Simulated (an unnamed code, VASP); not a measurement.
## CaRu2O4: VASP beside the unnamed code

Contents of INCAR:

```
PREC = Accurate
ENCUT = 600
EDIFF = 1E-6
ISMEAR = 0
SIGMA = 0.2
LREAL = F
LASPH = T
NELM = 100
ALGO = Normal
ISIF = 3
LWAVE = F
LCHARG = F
GGA = PE
IBRION = 2
NSW = 80
EDIFFG = -0.025
```

The input KPOINTS:

```
regular mesh
0
Gamma
  6 6 4
```

The input POSCAR:

```
CaRu2O4
1.0
    0.0176800824     -3.2451971952      0.0012852444
   -4.5786897964      0.0253018961     -0.0162786247
    0.0286558678      0.0020083169     -5.7592407247
Ca Ru O
1 2 4
Direct
    0.0205335780      0.9804966052      0.4667303046
    0.9222573262      1.0065289953      0.9486460311
    0.5373121450      0.5401626317      0.0411949355
    0.4837220439      0.8572514249      0.2239488388
    0.4455674655      0.1367271804      0.7855052569
    0.0427899165      0.3523275046      0.2306186260
    1.0478175249      0.6265056578      0.8033560071
```

Input for the unnamed code:

```yaml
crystal:
  lattice:
    - [0.0176800824, -3.2451971952, 0.0012852444]
    - [-4.5786897964, 0.0253018961, -0.0162786247]
    - [0.0286558678, 0.0020083169, -5.7592407247]
  atoms:
    - { symbol: Ca, position: [0.020533578, 0.9804966052, 0.4667303046] }
    - { symbol: Ru, position: [0.9222573262, 1.0065289953, 0.9486460311] }
    - { symbol: Ru, position: [0.537312145, 0.5401626317, 0.0411949355] }
    - { symbol: O, position: [0.4837220439, 0.8572514249, 0.2239488388] }
    - { symbol: O, position: [0.4455674655, 0.1367271804, 0.7855052569] }
    - { symbol: O, position: [0.0427899165, 0.3523275046, 0.230618626] }
    - { symbol: O, position: [1.0478175249, 0.6265056578, 0.8033560071] }
basis:
  ecutwfc: 420
kpoints:
  mp_grid: { grid: [6, 6, 4] }
hamiltonian:
  xc: pbe
scf:
  occupations: { method: gaussian, width: 0.2 }
  lower_state_search: "off"
output:
  forces: true
  stress: true
  eigenvalues: true
relax:
  adjacent_minimum: "off"
  f_tol: 0.025
  max_steps: 60
  cell: { stress_tol: 0.25 }
```

Change from the starting cell: cell x1, atoms moved at random (sigma 0.15 Å) and cell strained at random (1.5 %), then relaxed without symmetry.

Alike in both runs: task relaxation of cell and atoms; functional PBE; k mesh 6 × 6 × 4; occupations gaussian, width 0.2 eV; no spin polarisation.

|  | VASP | unnamed code |
| --- | --- | --- |
| version | VASP 6.6.1 | unnamed code |
| potentials or method | VASP PAW PBE potentials, release 64 (Ca_sv, Ru_pv, O) | scalar-relativistic, plane waves, PAW |
| plane-wave cutoff (eV) | 600 | 420 |
| valence electrons in the cell | 62 | 66 |

|  | VASP | unnamed code | unnamed code less VASP |
| --- | --- | --- | --- |
| gap on the k mesh at the Fermi level, each at its own relaxed structure (eV) | none | none | - |
| relaxed volume (Å³/atom) | 12.18 | 12.14 | -0.042 |
| relaxed length of the cell vector where the two differ most in proportion (Å) | 5.744 | 5.734 | -0.0092 |

A gap of «none» marks a metal or a gap that the smearing closes. VASP's potentials hold 62 valence electrons a cell and the unnamed code's 66, so a difference there can come from the potentials and not from the codes.

Run times:

- unnamed code: 5.4 min of wall time on 1 thread of an Intel Xeon at 2.5 GHz (Skylake/Cascade Lake), started by `dft run input.yaml --threads 1 --pin off --max-ram 2560MiB --backend cpu --events-out ev --progress --plain --runs-dir out`.

Each time is that of a single run on a shared host, so it is rough. The unnamed code's time covers its whole relaxation, of 8 steps. The unnamed code was a development build.
